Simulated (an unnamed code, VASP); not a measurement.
## AlGa3N4: VASP beside the unnamed code

```
Al Ga N
1.0
     4.65555    0.14334    0.14334
     0.14334    4.65555    0.14334
     0.14334    0.14334    4.65555
Al Ga N
1 3 4
Cartesian
  0.0000 0.0000 0.0000
  2.3994 2.3994 0.1433
  2.3994 0.1433 2.3994
  0.1433 2.3994 2.3994
  3.6574 3.6574 1.3579
  3.6574 1.3579 3.6574
  1.3579 3.6574 3.6574
  1.2118 1.2118 1.2118
```

Alike in both runs: task single point; functional LDA; k mesh 6 × 6 × 6; occupations gaussian, width 0.05 eV; no spin polarisation.

|  | VASP | unnamed code |
| --- | --- | --- |
| version | VASP 6.6.1 | unnamed code |
| potentials or method | VASP PAW LDA potentials, release 64 (Al, Ga_d, N) | scalar-relativistic, plane waves, PAW |
| plane-wave cutoff (eV) | 520 | 520 |
| valence electrons in the cell | 62 | 62 |

VASP gave:

| Quantity | Value |
| --- | --- |
| gap on the k mesh at the Fermi level (eV) | 1.24 |
| least direct gap on the mesh (eV) | 1.24 |
| pressure (GPa) | -19.8 |
| traceless stress, the component that is largest in VASP (GPa) | -7.54 |
| rms of the force components (eV/Å) | 0.028 |

Task: Which values does the unnamed code return?

Result: gap on the k mesh at the Fermi level (eV): 1.23; least direct gap on the mesh (eV): 1.23; pressure (GPa): -20.4; traceless stress, the component that is largest in VASP (GPa): -7.40; rms of the force components (eV/Å): 0.033.

The unnamed code warns that its potentials were made for another functional, while VASP's fit it. LDA's correlation is that of Perdew and Zunger in VASP and of Perdew and Wang (1992) in the unnamed code. Atom by atom the forces differ by 0.018 eV/Å (rms over components).

Run times:

|  | VASP | unnamed code |
| --- | --- | --- |
| wall time | not given | 7.3 s |
| run on | 1 core | 2 threads |
| processor | AMD EPYC 9R45 (Zen 5) | Arm Neoverse V2 |
| launch command | `mpirun -np 1 vasp_std > vasp.out` | `dft run input.yaml --threads 2 --pin off --max-ram 4096MiB --backend cpu --events-out ev --progress --plain --runs-dir out` |

Each time is that of a single run on a host shared with other jobs, which can slow it. A time includes anything else that the run computed. The unnamed code was a development build.
